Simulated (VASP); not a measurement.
A run of VASP 6.6.1 is set up as follows.

File INCAR:

```
SYSTEM = Tl2S3
PREC = Accurate
ENCUT = 520
EDIFF = 1E-6
ISMEAR = 0
SIGMA = 0.1
LREAL = .False.
LASPH = .True.
NELM = 60
ALGO = Normal
ISIF = 2
LWAVE = .False.
LCHARG = .False.
GGA = PE
NBANDS = 30
```

Contents of KPOINTS:

```
Automatic mesh
0
Gamma
  4 4 2
  0 0 0
```

The input POSCAR:

```
Tl2S3
1.0
    4.2998714200      0.0000000000      0.0000000000
    0.0000000000      4.2998714200      0.0000000000
    0.0000000000      0.0000000000      8.6514251100
Tl S
2 3
Direct
    0.0000000000      0.5000000000      0.0000000000
    0.5000000000      0.0000000000      0.0000000000
    0.0000000000      0.0000000000      0.2263543700
    0.0000000000      0.0000000000      0.7736456300
    0.5000000000      0.5000000000      0.5000000000
```

Potentials or basis: VASP PAW PBE potentials, release 64 (Tl_d, S).

The run is started by

```console
$ cat potpaw_PBE.64/Tl_d/POTCAR potpaw_PBE.64/S/POTCAR > POTCAR
$ mpirun -np 1 vasp_std > vasp.out
```

(1) What does it give for the pressure?

(2) What does it give for the band gap on the k mesh?

(3) Predict the largest force.

## Answers

(1) -0.5 GPa.

(2) zero (bands 22 and 23 overlap by 0.52 eV).

(3) 0.108 eV/Å.

Caveat: the k points lie up to 0.37 Å⁻¹ apart, too coarse for converged energies and pressures of a metal; spin-orbit coupling is left out, which moves the levels of the heavy elements.

Cost: the PBE single point behind this (5 atoms in its input) took 24 s of wall time on one MPI rank of Intel Xeon 6975P-C (Granite Rapids). The host was shared with other jobs.
